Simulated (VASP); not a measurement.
# GeB16N18 (a cell with a defect) in VASP: further runs, part 2 of 2

VASP 6.6.1. Earlier steps stand in the parts before.

### 3 Single point, PBE

INCAR reads:

```
SYSTEM = GeB16N18
PREC = Accurate
ENCUT = 520
EDIFF = 1E-6
ISMEAR = 0
SIGMA = 0.01
LREAL = Auto
LASPH = .True.
NELM = 120
ALGO = Normal
ISIF = 2
LWAVE = .False.
LCHARG = .True.
GGA = PE
LELF = .True.
LVHAR = .True.
NBANDS = 99
GGA_COMPAT = .False.
```

KPOINTS reads:

```
Automatic mesh
0
Gamma
  1 1 1
  0.25 0.25 0.25
```

POSCAR reads:

```
GeB16N18
1.0
    7.4650312800      0.0000000000      0.0000000000
   -3.7325156400      6.4649067300      0.0000000000
    0.0000000000      0.0000000000      6.4954828800
B Ge N
16 1 18
Direct
    0.1176433183      0.2371236630      0.2308089220
    0.1185531836      0.5678069562      0.2524645981
    0.2157497310      0.4438075696      0.6980742711
    0.1172111639      0.8977195235      0.2384812863
    0.2041411429      0.7602479384      0.7629683315
    0.4574661699      0.2378806514      0.2391068864
    0.5701434691      0.1126646883      0.7600597712
    0.4527888715      0.5682975429      0.2575666351
    0.4528607248      0.9013102856      0.2530181718
    0.5342360151      0.7628335012      0.7310608310
    0.7859953313      0.2353139985      0.2530671157
    0.8825657725      0.0826137434      0.7229923298
    0.7855255480      0.5676780893      0.2568351551
    0.8779695272      0.4162964822      0.7357341666
    0.7850872246      0.9011154303      0.2484524696
    0.8436706512      0.7254258188      0.7849163969
    0.2506374649      0.1281440382      0.8419658433
    0.1039925035      0.2166610232      0.7125547144
    0.2308787535      0.1242948517      0.1996802535
    0.0960625693      0.5443979235      0.7196946059
    0.2294034788      0.4571245208      0.2414175389
    0.0745583774      0.8420174714      0.8084869853
    0.2298965102      0.7910741741      0.2545635603
    0.5368069012      0.2803848102      0.8148703195
    0.5630847023      0.1240585338      0.2550801484
    0.4278631371      0.5549864215      0.6822740317
    0.5634663541      0.4573942253      0.2534410466
    0.4293516679      0.8885032880      0.7600125092
    0.5635515117      0.7912662044      0.2529448493
    0.7796623466      0.1966507407      0.7049399813
    0.8968352928      0.1243598292      0.2406583749
    0.7382068439      0.4871561380      0.7874262305
    0.8965406733      0.4574187117      0.2537925645
    0.7607812080      0.8609608431      0.7551211210
    0.8969979862      0.7911225080      0.2543355421
```

Potentials or basis: VASP PAW PBE potentials, release 64 (B, Ge_d, N).

Command:

```console
$ cat potpaw_PBE.64/B/POTCAR potpaw_PBE.64/Ge_d/POTCAR potpaw_PBE.64/N/POTCAR > POTCAR
$ mpirun -np 1 vasp_std > vasp.out
```

OUTCAR:

```text
SYSTEM = GeB16N18
   PREC = Accurate
   ENCUT = 520
   EDIFF = 1E-6
   ISMEAR = 0
   LREAL = Auto
   LASPH = .True.
   NELM = 120
   ISIF = 2
   GGA = PE

 ion  position               nearest neighbor table
   1  0.118  0.237  0.231-  21 1.42  31 1.43  19 1.48
   2  0.119  0.568  0.252-  21 1.43  33 1.44  23 1.44
   3  0.216  0.444  0.698-  26 1.38  20 1.43  18 1.47
   4  0.117  0.898  0.238-  23 1.42  35 1.43  19 1.49
   5  0.204  0.760  0.763-  22 1.41  20 1.42  28 1.46
   6  0.457  0.238  0.239-  27 1.42  25 1.42  19 1.49
   7  0.570  0.113  0.760-  30 1.41  24 1.44  28 1.46  17 2.50
   8  0.453  0.568  0.258-  27 1.43  29 1.44  21 1.45
[... 819 lines left out ...]
  Total       32.0973079      4.5688585      7.3454608    -10.7086332      0.5233200      0.0667810
  in kB      164.0491003     23.3514018     37.5425950    -54.7317438      2.6746846      0.3413173
  external PRESSURE =      74.9810324 kB  Pullay stress =       0.0000000 kB

 VOLUME and BASIS-vectors are now :
 -----------------------------------------------------------------------------
  energy-cutoff  :      520.00
  volume of cell :      313.48
      direct lattice vectors                 reciprocal lattice vectors
     7.465031280  0.000000000  0.000000000     0.133957912  0.077340636  0.000000000
    -3.732515640  6.464906730  0.000000000     0.000000000  0.154681273  0.000000000
     0.000000000  0.000000000  6.495482880     0.000000000  0.000000000  0.153953142

 POSITION                                       TOTAL-FORCE (eV/Angst)
 -----------------------------------------------------------------------------------
     -0.00686      1.53298      1.49922        -0.184186      0.094940      0.032658
     -1.23435      3.67082      1.63988        -0.161514      0.122023     -0.001790
     -0.04594      2.86917      4.53433         0.321407      0.118466     -0.081810
     -2.47577      5.80367      1.54905        -0.143010      0.070083     -0.016489
     -1.31372      4.91493      4.95585         0.318479     -0.095250     -0.091668
      2.52711      1.53788      1.55311        -0.153929      0.102054      0.001905
[... 27 lines left out ...]
      2.46571      5.56603      4.90488        -0.036880      0.093180      0.022715
      3.74324      5.11453      1.65203         0.170046     -0.087996      0.039365
 -----------------------------------------------------------------------------------
    total drift:                               -0.002327     -0.000538      0.000341

  FREE ENERGIE OF THE ION-ELECTRON SYSTEM (eV)
  ---------------------------------------------------
  free  energy   TOTEN  =      -294.5339395896 eV

  energy  without entropy=     -294.5339395896  energy(sigma->0) =     -294.53393959
```

OSZICAR:

```text
N       E                     dE             d eps       ncg     rms          rms(c)
DAV:   1     0.123765697926E+04    0.12377E+04   -0.73773E+04  1577   0.193E+03
DAV:   2    -0.894358250167E+02   -0.13271E+04   -0.12130E+04  1469   0.645E+02
DAV:   3    -0.311950158126E+03   -0.22251E+03   -0.21813E+03  1358   0.181E+02
DAV:   4    -0.327043626362E+03   -0.15093E+02   -0.15001E+02  1440   0.513E+01
DAV:   5    -0.327542049274E+03   -0.49842E+00   -0.49766E+00  1488   0.875E+00    0.337E+01
DAV:   6    -0.297313505721E+03    0.30229E+02   -0.79921E+01  1800   0.427E+01    0.153E+01
DAV:   7    -0.295087348417E+03    0.22262E+01   -0.90583E+00  1376   0.102E+01    0.915E+00
DAV:   8    -0.294553138995E+03    0.53421E+00   -0.18927E+00  1384   0.530E+00    0.251E+00
DAV:   9    -0.294524529542E+03    0.28609E-01   -0.32549E-01  1368   0.226E+00    0.849E-01
DAV:  10    -0.294531009909E+03   -0.64804E-02   -0.59576E-02  1360   0.816E-01    0.520E-01
DAV:  11    -0.294532923356E+03   -0.19134E-02   -0.94281E-03  1448   0.354E-01    0.189E-01
DAV:  12    -0.294533733807E+03   -0.81045E-03   -0.17598E-03  1344   0.171E-01    0.655E-02
DAV:  13    -0.294533892089E+03   -0.15828E-03   -0.29393E-04  1384   0.628E-02    0.324E-02
DAV:  14    -0.294533929286E+03   -0.37197E-04   -0.50537E-05  1344   0.303E-02    0.158E-02
DAV:  15    -0.294533938651E+03   -0.93651E-05   -0.14569E-05  1344   0.145E-02    0.658E-03
DAV:  16    -0.294533939590E+03   -0.93890E-06   -0.19299E-06   984   0.548E-03
   1 F= -.29453394E+03 E0= -.29453394E+03  d E =-.229770E-22
```

stdout:

```text
POSCAR found type information on POSCAR B GeN
 POSCAR found :  3 types and      35 ions
 scaLAPACK will be used
 LDA part: xc-table for (Slater+PW92), standard interpolation
 POSCAR, INCAR and KPOINTS ok, starting setup
 FFT: planning ... GRIDC
 FFT: planning ... GRID_SOFT
 FFT: planning ... GRID
 WAVECAR not read
 entering main loop
```

Wall time 6.1 min (1 thread of Intel Xeon 8481C, shared host); peak memory 0.44 GiB.

What came out:

```
Free energy            : -294.5339 eV
Pressure               : 7.5 GPa
Largest force          : 0.410 eV/Å
Band gap on the k mesh : 1.21 eV
```

Forces in eV/Å, atoms in the order of the input:
```
B   -0.184  0.095  0.033
B   -0.162  0.122 -0.002
B    0.321  0.118 -0.082
B   -0.143  0.070 -0.016
B    0.318 -0.095 -0.092
B   -0.154  0.102  0.002
B    0.065 -0.313 -0.063
B   -0.208  0.122  0.008
B   -0.155  0.100  0.005
B    0.037 -0.261 -0.102
B   -0.185  0.100  0.006
B    0.267 -0.066  0.087
B   -0.169  0.107  0.007
B    0.305  0.076 -0.068
B   -0.188  0.115 -0.003
B   -0.211 -0.156 -0.038
Ge  -0.083  0.230 -0.115
N   -0.118 -0.141  0.023
N    0.154 -0.070 -0.050
N   -0.237 -0.057  0.075
N    0.190 -0.085 -0.006
N    0.008  0.184  0.057
N    0.131 -0.121 -0.015
N   -0.252 -0.210 -0.033
N    0.178 -0.077 -0.008
N   -0.034  0.004  0.071
N    0.188 -0.133  0.008
N   -0.019  0.127  0.127
N    0.199 -0.124 -0.010
N   -0.174  0.125  0.055
N    0.182 -0.129 -0.033
N   -0.174  0.354  0.112
N    0.172 -0.118 -0.003
N   -0.037  0.093  0.023
N    0.170 -0.088  0.039
```
